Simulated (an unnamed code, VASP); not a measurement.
Al in VASP and in the unnamed code

```xyz
1
Lattice="0.0000 1.9916 1.9916 1.9916 0.0000 1.9916 1.9916 1.9916 0.0000" Properties=species:S:1:pos:R:3 pbc="T T T"
Al    0.0000    0.0000    0.0000
```

Alike in both runs: task single point; functional LDA; k mesh 14 × 14 × 14; occupations methfessel-paxton of order 1, width 0.01 eV; no spin polarisation.

```csv
,VASP,unnamed code
version,VASP 6.6.1,unnamed code
potentials or method,"VASP PAW LDA potentials, release 64 (Al), cutoff 520 eV","plane waves (420 eV) with PAW, scalar-relativistic"
valence electrons in the cell,3,3
```

```tsv
	VASP	unnamed code	unnamed code less VASP
pressure (GPa)	-0.1	-0.2	-0.09
```

LDA's correlation is that of Perdew and Zunger in VASP and of Perdew and Wang (1992) in the unnamed code.

Time and hardware:

|  | VASP | unnamed code |
| --- | --- | --- |
| wall time | not given | 0.67 s |
| run on | 1 core | 2 threads |
| processor | AMD EPYC 7R13 | Arm Neoverse V1 |
| launch command | `mpirun -np 1 vasp_std > vasp.out` | `dft run input.yaml --threads 2 --pin off --max-ram 5120MiB --backend cpu --events-out ev --progress --plain --runs-dir out` |

Each run was timed once on a host shared with other jobs, which can slow it. A time includes anything else that the run computed. The unnamed code was a development build. These times show the scale of the cost.
